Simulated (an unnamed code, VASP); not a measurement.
One calculation of ZnCd2Te3, two programs

```
Zn Cd Te
1.0
     4.05753    0.00000    0.00000
     0.00000    4.05753    0.00000
     0.00000    0.00000   10.08727
Zn Cd Te
1 2 3
Direct
  0.00000 0.00000 0.00000
  0.50000 0.00000 0.50000
  0.00000 0.50000 0.50000
  0.50000 0.50000 0.69067
  0.50000 0.50000 0.30933
  0.50000 0.50000 0.00000
```

Alike in both runs: task single point; functional PBE; k mesh 4 × 4 × 2; occupations gaussian, width 0.1 eV; no spin polarisation.

|  | VASP | unnamed code |
| --- | --- | --- |
| version | VASP 6.6.1 | unnamed code |
| potentials or method | VASP PAW PBE potentials, release 64 (Zn, Cd, Te) | scalar-relativistic, plane waves, PAW |
| plane-wave cutoff (eV) | 520 | 420 |
| valence electrons in the cell | 54 | 100 |

|  | VASP | unnamed code | unnamed code less VASP |
| --- | --- | --- | --- |
| gap on the k mesh at the Fermi level (eV) | none | none | - |
| pressure (GPa) | 10.6 | 10.3 | -0.28 |
| traceless stress, the component that is largest in VASP (GPa) | 2.28 | 2.27 | -0.010 |
| rms of the force components (eV/Å) | 0.802 | 0.774 | -0.0279 |

Atom by atom the forces differ by 0.028 eV/Å (rms over components). A gap of «none» marks a metal or a gap that the smearing closes. VASP's potentials hold 54 valence electrons a cell and the unnamed code's 100, so a difference there can come from the potentials and not from the codes.

The k mesh is coarse, so the values compare programs but aren't converged. Spin-orbit coupling is off throughout.

Time and hardware:

- unnamed code: 9.4 s of wall time on 1 thread of an Arm Neoverse V1, started by `dft run input.yaml --threads 1 --pin off --max-ram 2560MiB --backend cpu --events-out ev --progress --plain --runs-dir out`.

Each run was timed once on a host shared with other jobs, which can slow it. A time includes anything else that the run computed. The unnamed code was a development build. These times show the scale of the cost.
